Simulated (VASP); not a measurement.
A run of VASP 6.6.1 is set up as follows.

File INCAR:

```
SYSTEM = Al
  PREC = Accurate
  ENCUT = 400
  EDIFF = 1E-6
  ISMEAR = -1
  SIGMA = 0.1
  LREAL = .False.
  LASPH = .True.
  NELM = 120
  ALGO = Normal
  ISIF = 2
  LWAVE = .False.
  LCHARG = .False.
  GGA = PE
  NBANDS = 42
  GGA_COMPAT = .False.
  NELMDL = -8
```

KPOINTS

```
Automatic mesh
0
Gamma
  1 2 1
  0 0 0
```

POSCAR

```
Al
1.0
   12.1500000000      0.0000000000      0.0000000000
    0.0000000000      5.7275650000      0.0000000000
    0.0000000000      0.0000000000     14.8637820000
Al
18
Direct
    0.0000000000      0.0000000000      0.0672776167
    0.3333333333      0.0000000000      0.0672776167
    0.6666666667      0.0000000000      0.0672776167
    0.0000000000      0.5000000000      0.0672776167
    0.3333333333      0.5000000000      0.0672776167
    0.6666666667      0.5000000000      0.0672776167
    0.1666666667      0.2500000000      0.1743803837
    0.5000000000      0.2500000000      0.1743803837
    0.8333333333      0.2500000000      0.1743803837
    0.1666666667      0.7500000000      0.1743803837
    0.5000000000      0.7500000000      0.1743803837
    0.8333333333      0.7500000000      0.1743803837
    0.0000000000      0.0000000000      0.2819003510
    0.3333333333      0.0000000000      0.2819003510
    0.6666666667      0.0000000000      0.2819003510
    0.0000000000      0.5000000000      0.2819003510
    0.3333333333      0.5000000000      0.2819003510
    0.6666666667      0.5000000000      0.2819003510
```

Potentials or basis: VASP PAW PBE potentials, release 64 (Al).

Command:

```sh
$ cat potpaw_PBE.64/Al/POTCAR > POTCAR
$ mpirun -np 1 vasp_std > vasp.out
```

Task: What does it give for the band gap on the k mesh?

Result: Zero (bands 27 and 28 overlap by 0.70 eV).

Task: What does it give for the largest force?

Result: 0.006 eV/Å.

Forces on the atoms (eV/Å):
```
Al   0.000  0.000 -0.001
Al   0.000  0.000 -0.001
Al   0.000  0.000 -0.001
Al   0.000  0.000 -0.001
Al   0.000  0.000 -0.001
Al   0.000  0.000 -0.001
Al   0.000  0.000  0.006
Al   0.000  0.000  0.006
Al   0.000  0.000  0.006
Al   0.000  0.000  0.006
Al   0.000  0.000  0.006
Al   0.000  0.000  0.006
Al   0.000  0.000 -0.006
Al   0.000  0.000 -0.006
Al   0.000  0.000 -0.006
Al   0.000  0.000 -0.006
Al   0.000  0.000 -0.006
Al   0.000  0.000 -0.006
```

Caveat: the k points lie up to 0.55 Å⁻¹ apart, too coarse for converged energies and pressures of a metal; there is no dipole correction, which matters where the two faces differ.

The PBE single point behind this (18 atoms in its input) took 2.5 min on one MPI rank of Intel Xeon 8481C. The host was shared with other jobs, which can slow a run.
